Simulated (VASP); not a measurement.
Runs of VASP 6.6.1 on Ge. The structure is that of space group I4_1/amd (No. 141), or close to it. The cells are those of the table. 

| cell | gap on the mesh (eV) | pressure (GPa) |
| --- | --- | --- |
| a = 4.005, b = 4.005, c = 4.201 Å, angles 58.4, 58.4, 63.2°, 2 atoms | none | -2.3 |
| a = 4.002, b = 4.002, c = 4.100 Å, angles 59.2, 59.2, 61.6°, 2 atoms | (b) | -1.0 |
| a = 4.053, b = 4.053, c = 3.900 Å, angles 61.2, 61.2, 57.5°, 2 atoms | none | 0.4 |
| a = 3.953, b = 3.953, c = 4.100 Å, angles 58.8, 58.8, 62.5°, 2 atoms | none | (a) |

Alike in all rows: task single point; level PBEsol; potentials or basis VASP PAW PBE potentials, release 64 (Ge_d); no spin polarisation; k mesh 14 × 14 × 14; cutoff (eV) 520; smearing gaussian 0.15 eV.

Problem. Fill in the values left out.

Solution. (a) 0.7; (b) 0.01.

Caveats: the PAW data sets were made with another functional, which shifts forces and pressure a little; semilocal functionals underestimate gaps, and a narrow one can read as zero (at least some runs); the stress differs along the axes, from -4 to 1 GPa (at least some runs); the smearing spreads over this small gap (at least some runs); the stress differs along the axes, from -3 to 2 GPa (at least some runs).

A k mesh can miss the band edges, and the runs leave out spin-orbit coupling on Ge.

A gap of «none» marks levels without a gap at the run's occupations.

Time and hardware: 4 timed runs behind this (PBEsol single point; inputs of 2 atoms) took 73 to 97 s of wall time each, on one MPI rank of Intel Xeon 6975P-C (Granite Rapids). Launch command: `mpirun -np 1 vasp_std > vasp.out`. The hosts were shared, so the times are rough.
